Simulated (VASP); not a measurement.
# SiSeS in VASP: a series of runs, part 2 of 2

VASP 6.6.1. Earlier steps stand in the parts before.

### 3 Single point, PBE+D3(BJ)

The input, INCAR:

```
ALGO = Normal
DIPOL = 0.5 0.5 0.388
EDIFF = 1E-6
ENCUT = 400
GGA = PE
GGA_COMPAT = False
IDIPOL = 3
ISIF = 2
ISMEAR = 0
IVDW = 12
LASPH = True
LCHARG = False
LDIPOL = True
LREAL = False
LWAVE = False
NBANDS = 25
NELM = 120
NELMDL = -8
PREC = Accurate
SIGMA = 0.1
```

The input, KPOINTS:

```
k-points
0
Gamma
  12 12 1
```

The input, POSCAR:

```
SiSeS
1.0
    3.3009977352      0.0000000000      0.0000000000
   -1.6504988676      2.8587478966      0.0000000000
    0.0000000000      0.0000000000     23.6224289082
Si S Se
2 2 2
Direct
    0.0000000000      0.0000000000      0.2598145224
    0.6666666667      1.3333333333      0.5223283595
    0.3333333333      0.6666666667      0.3200862402
    0.3333333333      0.6666666667      0.5826000773
    0.3333333333      0.6666666667      0.1904969221
    0.3333333333      0.6666666667      0.4530107592
```

Potentials or basis: VASP PAW PBE potentials, release 64 (Si, S, Se).

Command:

```bash
> cat potpaw_PBE.64/Si/POTCAR potpaw_PBE.64/S/POTCAR potpaw_PBE.64/Se/POTCAR > POTCAR
> mpirun -np 1 vasp_std > vasp.out
```

OUTCAR:

```text
EDIFF = 1E-6
   ENCUT = 400
   GGA = PE
   ISIF = 2
   ISMEAR = 0
   IVDW = 12
   LASPH = True
   LREAL = False
   NELM = 120
   NELMDL = -8
   PREC = Accurate
 IVDW          = 12

 ion  position               nearest neighbor table
   1  0.000  0.000  0.260-   3 2.38   3 2.38   3 2.38   5 2.51   5 2.51   5 2.51
   2  0.667  0.333  0.522-   4 2.38   4 2.38   4 2.38   6 2.51   6 2.51   6 2.51
   3  0.333  0.667  0.320-   1 2.38   1 2.38   1 2.38
   4  0.333  0.667  0.583-   2 2.38   2 2.38   2 2.38
   5  0.333  0.667  0.190-   1 2.51   1 2.51   1 2.51
   6  0.333  0.667  0.453-   2 2.51   2 2.51   2 2.51

  LATTYP: Found a hexagonal cell.
 ALAT       =     3.3009977352
 C/A-ratio  =     7.1561481719

  Lattice vectors:

 A1 = (   3.3009977352,   0.0000000000,   0.0000000000)
 A2 = (  -1.6504988676,   2.8587478966,   0.0000000000)
 A3 = (   0.0000000000,   0.0000000000,  23.6224289082)

Analysis of symmetry for initial positions (statically):
=====================================================================
 Subroutine PRICEL returns:
 Original cell was already a primitive cell.

 Routine SETGRP: Setting up the symmetry group for a
 hexagonal supercell.

 Subroutine GETGRP returns: Found  6 space group operations
 (whereof  6 operations were pure point group operations)
 out of a pool of 24 trial point group operations.

The static configuration has the point symmetry C_3v.

Analysis of symmetry for dynamics (positions and initial velocities):
=====================================================================
 Subroutine PRICEL returns:
 Original cell was already a primitive cell.

 Routine SETGRP: Setting up the symmetry group for a
 hexagonal supercell.

 Subroutine GETGRP returns: Found  6 space group operations
 (whereof  6 operations were pure point group operations)
 out of a pool of 24 trial point group operations.

The dynamic configuration has the point symmetry C_3v.

 Subroutine INISYM returns: Found  6 space group operations
 (whereof  6 operations are pure point group operations),
 and found     1 'primitive' translations

[... 126 lines left out ...]
   LRPA    =     F    only Hartree local field effects (RPA)
 non-spin polarized calculation
 Gauss-broadening in eV      SIGMA  =   0.10
  energy-cutoff  :      400.00
  volume of cell :      222.92
 maximum number of plane-waves:      4109
 NGX is ok and might be reduce to    24
   NGX = 11   NGY = 11   NGZ = 77

 dipolmoment           0.000000      0.000000     -0.230692 electrons x Angstroem

 number of electron      31.9999996 magnetization

 dipolmoment           0.000000      0.000000      0.016215 electrons x Angstroem

 Free energy of the ion-electron system (eV)
  ---------------------------------------------------
  ext. energy  EPLUGINS =         0.00000000
  ---------------------------------------------------
  free energy    TOTEN  =       -25.77621218 eV

  energy without entropy =      -25.76570122  energy(sigma->0) =      -25.77095670

 E-fermi :   0.5494     XC(G=0):  -5.6293

 val. band max:        0.4891030392   @ k =   0.5000   0.0000   0.0000
 cond. band min:       0.5640472187   @ k =   0.1667   0.0000   0.0000
 fundamental gap:      0.0749441796
 Fermi energy:         0.5493899182

 k-point     1 :       0.0000    0.0000    0.0000
  band No.  band energies     occupation
      1     -15.4406      2.00000
      2     -15.3492      2.00000
      3     -13.5610      2.00000
      4     -13.3603      2.00000
      5      -7.2316      2.00000
      6      -6.5355      2.00000
[... 521 lines left out ...]
     24       7.8467      0.00000
     25       8.3011      0.00000

------------------------ aborting loop because EDIFF is reached ----------------------------------------

 vacuum level on the upper side and lower side of the slab       (xc-potential included)        -0.127        -0.421

 Edisp (eV)   -1.86010

 E8    (eV) :    -0.7577

  FORCE on cell =-STRESS in cart. coord.  units (eV):
  Direction    XX          YY          ZZ          XY          YZ          ZX
  --------------------------------------------------------------------------------------
  -------------------------------------------------------------------------------------
  Total      -0.61102    -0.61102     2.32585     0.00000    -0.00000    -0.00000
  in kB      -4.39154    -4.39154    16.71653     0.00000    -0.00000    -0.00000
  external pressure =        2.64 kB  Pullay stress =        0.00 kB

 VOLUME and BASIS-vectors are now :
 -----------------------------------------------------------------------------
  energy-cutoff  :      400.00
  volume of cell :      222.92
      direct lattice vectors                 reciprocal lattice vectors
     3.300997735  0.000000000  0.000000000     0.302938711  0.174901747  0.000000000
    -1.650498868  2.858747897  0.000000000     0.000000000  0.349803493  0.000000000
     0.000000000  0.000000000 23.622428908     0.000000000  0.000000000  0.042332649

 POSITION                                       TOTAL-FORCE (eV/Angst)
 -----------------------------------------------------------------------------------
      0.00000      0.00000      6.13745         0.000000     -0.000000     -0.004743
      1.65050      0.95292     12.33866         0.000000     -0.000000      0.123115
     -0.00000      1.90583      7.56121        -0.000000      0.000000     -0.361409
     -0.00000      1.90583     13.76243        -0.000000     -0.000000      0.103540
     -0.00000      1.90583      4.50000         0.000000      0.000000     -0.112739
     -0.00000      1.90583     10.70121         0.000000     -0.000000      0.252236
 -----------------------------------------------------------------------------------
    total drift:                                0.000000     -0.000000      0.000232

  FREE ENERGIE OF THE ION-ELECTRON SYSTEM (eV)
  ---------------------------------------------------
  free  energy   TOTEN  =       -27.6363131673 eV

  energy  without entropy=      -27.6258022039  energy(sigma->0) =      -27.63105769

 vacuum level on the upper side and lower side of the slab         5.758         5.465
```

OSZICAR:

```text
N       E                     dE             d eps       ncg     rms          rms(c)
DAV:   1     0.181028197193E+03    0.18103E+03   -0.10378E+04   950   0.830E+02
DAV:   2    -0.676811003652E+01   -0.18780E+03   -0.17586E+03  1350   0.175E+02
DAV:   3    -0.257556935020E+02   -0.18988E+02   -0.18479E+02  1254   0.597E+01
[... 21 lines left out ...]
DAV:  25    -0.257761976106E+02   -0.30551E-05   -0.25987E-07   851   0.223E-03    0.257E-03
DAV:  26    -0.257762017336E+02   -0.41229E-05   -0.14993E-07   740   0.226E-03    0.194E-03
DAV:  27    -0.257762103458E+02   -0.86122E-05   -0.67101E-07   763   0.305E-03    0.151E-03
DAV:  28    -0.257762113958E+02   -0.10500E-05   -0.11323E-07   842   0.175E-03    0.784E-04
DAV:  29    -0.257762121837E+02   -0.78798E-06   -0.34086E-08   697   0.964E-04
   1 F= -.27636313E+02 E0= -.27631058E+02  d E =-.105110E-01
```

It took 2.7 min on 1 thread of Intel Xeon 8481C, shared host; peak memory 0.32 GiB.

Results:

```yaml
Free_energy: -27.6363 eV
Largest_force: 0.361 eV/Å
Band_gap_on_the_k_mesh: zero (bands 16 and 17 overlap by 0.92 eV)
Dispersion_energy_per_atom: -0.310 eV
```

Forces in eV/Å, atoms in the order of the input:
```
Si   0.000  0.000 -0.005
Si   0.000  0.000  0.123
S    0.000  0.000 -0.361
S    0.000  0.000  0.104
Se   0.000  0.000 -0.113
Se   0.000  0.000  0.252
```

The gap in the log of VASP goes by the Fermi energy; the results here count the filled bands.